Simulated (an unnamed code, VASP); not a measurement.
Two plane-wave programs on Cl

File INCAR:

```
ALGO     = Normal         # electronic algorithm
EDIFF    = 1E-6           # SCF threshold, eV
ENCUT    = 520            # plane-wave cutoff, eV
GGA      = PE             # functional
ISIF     = 2              # what is computed and relaxed
ISMEAR   = -1             # smearing method
LASPH    = True           # aspherical terms in the spheres
LCHARG   = True           # write CHGCAR
LELF     = True           # ELF
LREAL    = False          # projectors in reciprocal space
LVHAR    = True         
LWAVE    = False          # write WAVECAR
NBANDS   = 14             # bands
NELM     = 60             # most SCF steps
PREC     = Accurate       # precision mode
SIGMA    = 0.1            # smearing width, eV
```

The input KPOINTS:

```
k-points
0
Gamma
  11 11 11
```

POSCAR

```
Cl
1.0
    0.0000000000      2.3877148599      2.3877148599
    2.3877148599      0.0000000000      2.3877148599
    2.3877148599      2.3877148599      0.0000000000
Cl
2
Direct
   -0.1250000000     -0.1250000000     -0.1250000000
    0.1250000000      0.1250000000      0.1250000000
```

Input for the unnamed code:

```yaml
crystal:
  lattice:
    - [0.0, 2.3877148599, 2.3877148599]
    - [2.3877148599, 0.0, 2.3877148599]
    - [2.3877148599, 2.3877148599, 0.0]
  atoms:
    - { symbol: Cl, position: [-0.125, -0.125, -0.125] }
    - { symbol: Cl, position: [0.125, 0.125, 0.125] }
kpoints:
  mp_grid: { grid: [11, 11, 11] }
  band_path:
    path:
      - [0.0, 0.0, 0.0]
      - [0.5, 0.0, 0.5]
      - [0.625, 0.25, 0.625]
      - [0.375, 0.375, 0.75]
      - [0.0, 0.0, 0.0]
      - [0.5, 0.5, 0.5]
      - [0.5, 0.25, 0.75]
      - [0.5, 0.0, 0.5]
    npoints: 8
scf:
  occupations: { method: fermi_dirac, width: 0.1 }
hamiltonian:
  xc: pbe
  pseudopotentials: { kind: paw }
output:
  forces: true
  stress: true
  eigenvalues: true
  populations: true
  dos: { projected: true, de: 0.2, e_range: [-14, 8] }
  write_density: true
  write_potential: true
  elf: true
  volumetric_format: npy
```

Change from the starting cell: volume scaled by 0.4, PAW files.

Alike in both runs: task single point; functional PBE; k mesh 11 × 11 × 11; occupations fermi-dirac, width 0.1 eV; no spin polarisation.

|  | VASP | unnamed code |
| --- | --- | --- |
| version | VASP 6.6.1 | unnamed code |
| potentials or method | VASP PAW PBE potentials, release 64 (Cl) | PAW with the unnamed code's default frozen-core files, scalar-relativistic |
| plane-wave cutoff (eV) | 520 | 420 |
| valence electrons in the cell | 14 | 14 |

|  | VASP | unnamed code | unnamed code less VASP |
| --- | --- | --- | --- |
| pressure (GPa) | 100.1 | 100.1 | +0.02 |

Both programs put the cell under a high pressure, so it lies far from rest at this level.

Noted on VASP's run: the cell as given lies far from equilibrium.

Time and hardware:

- unnamed code: 2.5 s of wall time on 1 thread of an Arm Neoverse V1, started by `dft run input.yaml --threads 1 --pin off --max-ram 2048MiB --backend cpu --events-out ev --progress --plain --runs-dir out`.

Each time is that of a single run on a host shared with other jobs, which can slow it. A run may also have computed things that aren't shown. The unnamed code was a development build. These times show the scale of the cost.
